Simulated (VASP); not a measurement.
A run of VASP 6.6.1 is set up as follows.

POSCAR

```
ZrO2
1.0
    0.0000000000      2.7378000000      2.3322000000
    2.7378000000      0.0000000000      2.3322000000
    2.7378000000      2.7378000000      0.0000000000
Zr O
1 2
Direct
    0.0000000000      0.0000000000      0.0000000000
    0.2500000000      0.2500000000      0.2500000000
    0.7500000000      0.7500000000      0.7500000000
```

INCAR.step1

```
SYSTEM = ZrO2
PREC = Accurate ; ENCUT = 520
ISMEAR = 0 ; SIGMA = 0.05
LREAL = .FALSE. ; LASPH = .TRUE.
NELM = 60 ; NBANDS = 19
GGA = PE ; ALGO = Normal
EDIFF = 1E-4 ; LWAVE = .TRUE.
LCHARG = .FALSE.
```

INCAR.step2

```
SYSTEM = ZrO2
PREC = Accurate ; ENCUT = 520
EDIFF = 1E-6 ; ISMEAR = 0
SIGMA = 0.05 ; LREAL = .FALSE.
LASPH = .TRUE. ; NELM = 60
ALGO = Normal ; ISIF = 2
LWAVE = .FALSE. ; LCHARG = .TRUE.
METAGGA = R2SCAN ; LMIXTAU = .TRUE.
LELF = .TRUE. ; LVHAR = .TRUE.
NBANDS = 19 ; ISTART = 1
```

KPOINTS

```
Automatic mesh
0
G
  8 8 8
  0 0 0
```

Potentials or basis: VASP PAW PBE potentials, release 64 (Zr_sv, O).

Run with:

```bash
$ cat potpaw_PBE.64/Zr_sv/POTCAR potpaw_PBE.64/O/POTCAR > POTCAR
$ cp INCAR.step1 INCAR
$ mpirun -np 1 vasp_std > vasp.out
$ cp INCAR.step2 INCAR
$ mpirun -np 1 vasp_std > vasp.out
```

(1) Predict the band gap on the k mesh.

(2) Predict the pressure.

Answers

(1) 1.52 eV (least direct gap 1.85 eV).

(2) -11.7 GPa.

Caveat: the cell differs from its parent crystal (strain +0.080 along x and y, -0.080 along z); the cell stands under tension; the PAW data sets were made with another functional, which shifts forces and pressure a little.

Timing: the r2SCAN single point behind this (3 atoms in its input) took 5.4 min of wall time on one MPI rank of Intel Xeon 8259CL. The host was shared with other jobs, which can slow a run.
